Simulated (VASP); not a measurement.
# RbCl4 (P6/mmm) in VASP: relaxation of cell and atoms with PBE+D3(BJ)

Aim: the relaxation of cell and atoms of RbCl4 with PBE+D3(BJ).

Everything below comes from runs of VASP 6.6.1. Logs are shortened: lines on timing, memory, paths and dates and some standing lists are left out, and cuts for length are marked.

**1. The cell of the first run**

The structure is hexagonal, space group P6/mmm (No. 191). The conventional cell has a = 3.830 Å, b = 3.830 Å, c = 6.923 Å, α = 90.00°, β = 90.00°, γ = 120.00°. Within 3.9 Å of Rb (site symmetry 6/mmm) lie 12 Cl at 2.97 Å and 6 Rb at 3.83 Å. Cl (site symmetry 3m) has 4 Cl at 2.21 to 2.97 Å and 3 Rb at 2.97 Å within 3.0 Å.

**2. Relaxation of cell and atoms, PBE+D3(BJ)**

Contents of INCAR:

```
SYSTEM = RbCl4
PREC = Accurate
ENCUT = 600
EDIFF = 1E-6
ISMEAR = 0
SIGMA = 0.1
LREAL = .FALSE.
LASPH = .TRUE.
NELM = 100
ALGO = Normal
ISIF = 3
LWAVE = .FALSE.
LCHARG = .FALSE.
GGA = PE
IVDW = 12
IBRION = 2
NSW = 90
EDIFFG = -0.04
```

Contents of KPOINTS:

```
regular mesh
0
G
  6 6 4
  0 0 0
```

Contents of POSCAR:

```
RbCl4
1.0
    3.8296252900      0.0000000000      0.0000000000
   -1.9148126500      3.3165527900      0.0000000000
    0.0000000000      0.0000000000      6.9231615900
Rb Cl
1 4
Direct
    0.0000000000      0.0000000000      0.0000000000
    0.3333333300      0.6666666700      0.7144973800
    0.6666666700      0.3333333300      0.7144973800
    0.3333333300      0.6666666700      0.2855026200
    0.6666666700      0.3333333300      0.2855026200
```

Potentials or basis: VASP PAW PBE potentials, release 64 (Rb_sv, Cl).

Started as:

```bash
$ cat potpaw_PBE.64/Rb_sv/POTCAR potpaw_PBE.64/Cl/POTCAR > POTCAR
$ mpirun -np 1 vasp_std > vasp.out
```

OUTCAR:

```text
SYSTEM = RbCl4
   PREC = Accurate
   ENCUT = 600
   EDIFF = 1E-6
   ISMEAR = 0
   LREAL = .FALSE.
   LASPH = .TRUE.
   NELM = 100
   ISIF = 3
   GGA = PE
   IVDW = 12
   IBRION = 2
   NSW = 90
   EDIFFG = -0.04
 IVDW          = 12

 ion  position               nearest neighbor table
   1  0.000  0.000  0.000-   2 2.97   3 2.97   4 2.97   5 2.97   3 2.97   5 2.97   2 2.97   4 2.97
                             3 2.97   5 2.97   2 2.97   4 2.97
   2  0.333  0.667  0.714-   3 2.21   3 2.21   3 2.21   1 2.97   1 2.97   1 2.97
   3  0.667  0.333  0.714-   2 2.21   2 2.21   2 2.21   1 2.97   1 2.97   1 2.97
   4  0.333  0.667  0.286-   5 2.21   5 2.21   5 2.21   1 2.97   1 2.97   1 2.97
   5  0.667  0.333  0.286-   4 2.21   4 2.21   4 2.21   1 2.97   1 2.97   1 2.97

  LATTYP: Found a hexagonal cell.
 ALAT       =     3.8296252900
 C/A-ratio  =     1.8077908583

  Lattice vectors:

 A1 = (   3.8296252900,   0.0000000000,   0.0000000000)
 A2 = (  -1.9148126500,   3.3165527900,   0.0000000000)
 A3 = (   0.0000000000,   0.0000000000,   6.9231615900)

Analysis of symmetry for initial positions (statically):
=====================================================================
 Subroutine PRICEL returns:
 Original cell was already a primitive cell.

 Routine SETGRP: Setting up the symmetry group for a
 hexagonal supercell.

 Subroutine GETGRP returns: Found 24 space group operations
 (whereof 24 operations were pure point group operations)
 out of a pool of 24 trial point group operations.

The static configuration has the point symmetry D_6h.

Analysis of symmetry for dynamics (positions and initial velocities):
=====================================================================
 Subroutine PRICEL returns:
 Original cell was already a primitive cell.

 Routine SETGRP: Setting up the symmetry group for a
 hexagonal supercell.

 Subroutine GETGRP returns: Found 24 space group operations
 (whereof 24 operations were pure point group operations)
 out of a pool of 24 trial point group operations.

The dynamic configuration has the point symmetry D_6h.

 Subroutine INISYM returns: Found 24 space group operations
 (whereof 24 operations are pure point group operations),
 and found     1 'primitive' translations

----------------------------------------------------------------------------------------

                                     Primitive cell

  volume of cell :      87.9321

  direct lattice vectors                    reciprocal lattice vectors
     3.829625290  0.000000000  0.000000000     0.261122153  0.150758945  0.000000000
    -1.914812650  3.316552790  0.000000000     0.000000000  0.301517890  0.000000000
     0.000000000  0.000000000  6.923161590     0.000000000  0.000000000  0.144442678

  length of vectors
     3.829625290  3.829625294  6.923161590     0.301517891  0.301517890  0.144442678
[... 71 lines left out ...]
   NGX,Y,Z   is equivalent  to a cutoff of  13.89, 13.89, 13.45 a.u.
   NGXF,Y,Z  is equivalent  to a cutoff of  27.78, 27.78, 26.89 a.u.
 SYSTEM =  RbCl4
   PREC   = accura    normal or accurate (medium, high low for compatibility)
   ISTART =      0    job   : 0-new  1-cont  2-samecut
   ICHARG =      2    charge: 1-file 2-atom 10-const
   ISPIN  =      1    spin polarized calculation?
   LNONCOLLINEAR =      F non collinear calculations
   LSORBIT =      F    spin-orbit coupling
   LASPH  =      T    aspherical Exc in radial PAW
   ENCUT  =  600.0 eV  44.10 Ry    6.64 a.u.   7.65  7.65 13.83*2*pi/ulx,y,z
   NELM   =    100;   NELMIN=  2; NELMDL= -5     # of ELM steps
   EDIFF  = 0.1E-05   stopping-criterion for ELM
   LREAL  =      F    real-space projection
   EDIFFG = -.4E-01   stopping-criterion for IOM
   NSW    =     90    number of steps for IOM
   IBRION =      2    ionic relax: 0-MD 1-quasi-New 2-CG
   NFREE  =      1    steps in history (QN), initial steepest desc. (CG)
   ISIF   =      3    stress and relaxation
   ISYM   =      2    0-nonsym 1-usesym 2-fastsym
   POTIM  = 0.5000    time-step for ionic-motion
   TEBEG  =    0.0;   TEEND  =   0.0 temperature during run
   PSTRESS=    0.0 pullay stress
   NELECT =      37.0000    total number of electrons
   NUPDOWN=      -1.0000    fix difference up-down
   EMIN   =  10.00;   EMAX   =-10.00  energy-range for DOS
   EFERMI =   0.00;   METHOD = LEGACY
   ISMEAR =     0;   SIGMA  =   0.10  broadening in eV -4-tet -1-fermi 0-gaus
   EFERMI_NEDOS =   21; number of points for ismear=-14 and -15
   IALGO  =     38    algorithm
   IMIX   =      4    mixing-type and parameters
     AMIX     =   0.40;   BMIX     =  1.00
     AMIX_MAG =   1.60;   BMIX_MAG =  1.00
  volume/ion in A,a.u.               =      17.59       118.68
  Fermi-wavevector in a.u.,A,eV,Ry     =   1.226760  2.318240 20.475945  1.504939
  Thomas-Fermi vector in A             =   2.361749
   LORBIT       =      0    0 simple, 1 ext, 2 COOP (PROOUT), +10 PAW based schemes
   GGA     = PE    functional components
   LHFCALC =     F    Hartree Fock is set to
   AEXX    =    0.0000 exact exchange contribution
   IVDW    =    12    specifies the selected vdW correction
   LEPSILON=     F    determine dielectric tensor
   LRPA    =     F    only Hartree local field effects (RPA)
 conjugate gradient relaxation of ions
 non-spin polarized calculation
 Gauss-broadening in eV      SIGMA  =   0.10
  energy-cutoff  :      600.00
  volume of cell :       87.93
 maximum number of plane-waves:      2956
 NGX is ok and might be reduce to    32

--------------------------------------- Ionic step        1  -------------------------------------------

 number of electron      36.9999997 magnetization

 Free energy of the ion-electron system (eV)
  ---------------------------------------------------
  ext. energy  EPLUGINS =         0.00000000
  ---------------------------------------------------
  free energy    TOTEN  =        -3.75310955 eV

  energy without entropy =       -3.73876922  energy(sigma->0) =       -3.74593939

 E-fermi :   6.2179     XC(G=0): -10.2885

 val. band max:        6.1716642792   @ k =   0.1667   0.1667   0.2500
 cond. band min:       6.2578926117   @ k =   0.1667   0.1667   0.0000
 fundamental gap:      0.0862283325
 Fermi energy:         6.2178708669
[... 1180 lines left out ...]
     21       6.9407      0.00000
     22       7.0782      0.00000

[... ionic steps 4 to 9 ...]

--------------------------------------- Ionic step       10  -------------------------------------------

 number of electron      36.9999985 magnetization

------------------------ aborting loop because EDIFF is reached ----------------------------------------
[... 81 lines left out ...]
--------------------------------------- Ionic step       12  -------------------------------------------

 number of electron      36.9999990 magnetization

 Free energy of the ion-electron system (eV)
  ---------------------------------------------------
  ext. energy  EPLUGINS =         0.00000000
  ---------------------------------------------------
  free energy    TOTEN  =       -10.24107314 eV

  energy without entropy =      -10.21983052  energy(sigma->0) =      -10.23045183

 E-fermi :  -0.1842     XC(G=0):  -7.7399

 val. band max:       -0.4832071484   @ k =   0.1667   0.0000   0.5000
 cond. band min:      -0.1622349751   @ k =   0.1667   0.1667   0.5000
 fundamental gap:      0.3209721733
 Fermi energy:        -0.1841940040
[... 559 lines left out ...]
  FREE ENERGIE OF THE ION-ELECTRON SYSTEM (eV)
  ---------------------------------------------------
  free  energy   TOTEN  =       -11.0811199141 eV

  energy  without entropy=      -11.0598772974  energy(sigma->0) =      -11.07049861

 reached required accuracy - stopping structural energy minimisation
```

OSZICAR:

```text
N       E                     dE             d eps       ncg     rms          rms(c)
DAV:   1     0.284163121532E+03    0.28416E+03   -0.19926E+04   924   0.174E+03
DAV:   2     0.143427067478E+02   -0.26982E+03   -0.26480E+03  1334   0.292E+02
DAV:   3    -0.362329952772E+01   -0.17966E+02   -0.17781E+02  1188   0.814E+01
[... 122 lines left out ...]
DAV:   3    -0.102422693457E+02    0.14287E-01   -0.28161E-02  1056   0.902E-01    0.354E-01
DAV:   4    -0.102409551737E+02    0.13142E-02   -0.64539E-03  1270   0.398E-01    0.241E-01
DAV:   5    -0.102410930546E+02   -0.13788E-03   -0.33649E-04  1512   0.114E-01    0.516E-02
DAV:   6    -0.102410730481E+02    0.20006E-04   -0.18200E-04  1334   0.694E-02    0.220E-02
DAV:   7    -0.102410731366E+02   -0.88412E-07   -0.99492E-06  1132   0.196E-02
  12 F= -.11081120E+02 E0= -.11070499E+02  d E =-.464217E-02
```

CONTCAR:

```text
RbCl4
   1.00000000000000
     4.7293979680858920   -0.0000000013372780    0.0000000000000000
    -2.3646989913758163    4.0957787888380377   -0.0000000000000000
    -0.0000000000000000   -0.0000000000000000    7.8454912052569243
  Rb              Cl
     1     4
Direct
     0.0000000000000000    0.0000000000000000    0.0000000000000000
     0.3333333300000021    0.6666666699999979    0.7312743078065244
     0.6666666699999979    0.3333333300000021    0.7312743078065244
     0.3333333300000021    0.6666666699999979    0.2687256921934757
     0.6666666699999979    0.3333333300000021    0.2687256921934757

  0.00000000E+00  0.00000000E+00  0.00000000E+00
  0.00000000E+00  0.00000000E+00  0.00000000E+00
  0.00000000E+00  0.00000000E+00  0.00000000E+00
  0.00000000E+00  0.00000000E+00  0.00000000E+00
  0.00000000E+00  0.00000000E+00  0.00000000E+00
```

It took 3.2 min on 1 thread of Intel Xeon 8481C, shared host; peak memory 0.27 GiB.

What came out:

- Free energy: -11.0811 eV
- Relaxed volume: 30.39 Å³/atom
- Relaxed cell: a = 4.729 Å, b = 4.729 Å, c = 7.845 Å, α = 90.00°, β = 90.00°, γ = 120.00°
- Space group after relaxing (to 0.1 Å): P6/mmm (No. 191)
- Energy gained by relaxing: 1163.7 meV/atom
- Ionic steps: 12
- Pressure after relaxing: 0.2 GPa
- Largest force after relaxing: 0.019 eV/Å
- Band gap on the k mesh: zero (an odd number of electrons rules out a gap without spin polarisation)
- Dispersion energy per atom: -0.168 eV

Forces on the atoms (eV/Å):
```
Rb   0.000  0.000  0.000
Cl   0.000  0.000  0.019
Cl   0.000  0.000  0.019
Cl   0.000  0.000 -0.019
Cl   0.000  0.000 -0.019
```

Step by step:
| step | energy change (eV) | largest force (eV/Å) | pressure (GPa) | volume (Å³) |
| --- | --- | --- | --- | --- |
| 1 | 0.0000 | 0.3579 | 43.79 | 87.93 |
| 2 | -5.5689 | 0.3739 | -1.58 | 163.04 |
| 3 | -5.6799 | 0.3457 | 1.38 | 141.19 |
| 4 | -5.6966 | 0.3607 | 0.24 | 147.44 |
| 5 | -5.6972 | 0.3578 | 0.46 | 146.06 |
| 6 | -5.7395 | 0.2733 | 0.28 | 147.89 |
| 7 | -5.7840 | 0.1661 | 0.06 | 151.65 |
| 8 | -5.7902 | 0.1383 | 0.01 | 153.27 |
| 9 | -5.7912 | 0.1285 | -0.02 | 154.07 |
| 10 | -5.8004 | 0.1113 | -0.09 | 154.33 |
| 11 | -5.8140 | 0.0612 | -0.30 | 155.07 |
| 12 | -5.8186 | 0.0193 | 0.18 | 151.97 |

Final structure:
```
CELL_PARAMETERS angstrom
4.72940 0.00000 0.00000
-2.36470 4.09578 0.00000
0.00000 0.00000 7.84549
ATOMIC_POSITIONS crystal
Rb 0.00000 0.00000 0.00000
Cl 0.33333 0.66667 0.73127
Cl 0.66667 0.33333 0.73127
Cl 0.33333 0.66667 0.26873
Cl 0.66667 0.33333 0.26873
```

Caveat: the volume moved by over 15 % at a fixed basis, so the end points are rough; an odd number of electrons without spin polarisation forces a metal; a magnetic or distorted state may lie lower.

The gap in the log of VASP goes by the Fermi energy; the results here count the filled bands.